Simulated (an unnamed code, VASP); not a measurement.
**Two plane-wave programs on Pd**

```
CELL_PARAMETERS angstrom
-1.57717 1.57717 1.71868
1.57717 -1.57717 1.71868
1.57717 1.57717 -1.71868
ATOMIC_POSITIONS crystal
Pd 0.00000 0.00000 0.00000
```

Alike in both runs: task single point; functional PBEsol; k mesh 16 × 16 × 16; occupations gaussian, width 0.1 eV; no spin polarisation.

|  | VASP | unnamed code |
| --- | --- | --- |
| version | VASP 6.6.1 | unnamed code |
| potentials or method | VASP PAW PBE potentials, release 64 (Pd) | scalar-relativistic, plane waves, PAW |
| plane-wave cutoff (eV) | 520 | 420 |
| valence electrons in the cell | 10 | 18 |

```tsv
	VASP	unnamed code	unnamed code less VASP
gap on the k mesh at the Fermi level (eV)	none	none	-
pressure (GPa)	-20.3	-20.2	+0.16
traceless stress, the component that is largest in VASP (GPa)	1.12	1.14	+0.012
```

VASP's potentials were made for PBE, not for PBEsol. A gap of «none» marks a metal or a gap that the smearing closes. The functional is the same, so the differences come from potentials, cutoffs and numerics. VASP's potentials hold 10 valence electrons a cell and the unnamed code's 18, so a difference there can come from the potentials and not from the codes.

Cost of the runs:

- unnamed code: 9.4 s of wall time on 1 thread (processor not recorded), started by `dft run input.yaml --threads 1 --pin off --max-ram 1331MiB --backend cpu --events-out ev --progress --plain --runs-dir out`.

Each run was timed once on a shared host, so it is rough. A time includes anything else that the run computed. The unnamed code was a development build.
